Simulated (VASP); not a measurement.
BeS:

```
CELL_PARAMETERS angstrom
0.06729 2.42857 2.42857
2.42857 0.06729 2.42857
2.42857 2.42857 0.06729
ATOMIC_POSITIONS crystal
Be 0.00151 0.00151 0.00151
S 0.24849 0.24849 0.24849
```

This cell differs from its parent crystal: epitaxial 111 strain -3.0%.

Program: VASP 6.6.1. Alike in all runs: task single point; potentials or basis VASP PAW PBE potentials, release 64 (Be, S); no spin polarisation; cell as given; cutoff (eV) 520. Hardware: 1 thread of Intel Xeon 6975P-C, with other jobs on the host.

Q: Order these runs on this cell by their wall time, lowest first.
A. level PBE; k mesh 10 × 10 × 10; smearing fermi-dirac 0.02 eV
B. level PBE; k mesh 6 × 6 × 6; smearing gaussian 0.01 eV
C. level r2SCAN; k mesh 10 × 10 × 10; smearing gaussian 0.01 eV

A: B (10 s), A (30 s), C (120 s).
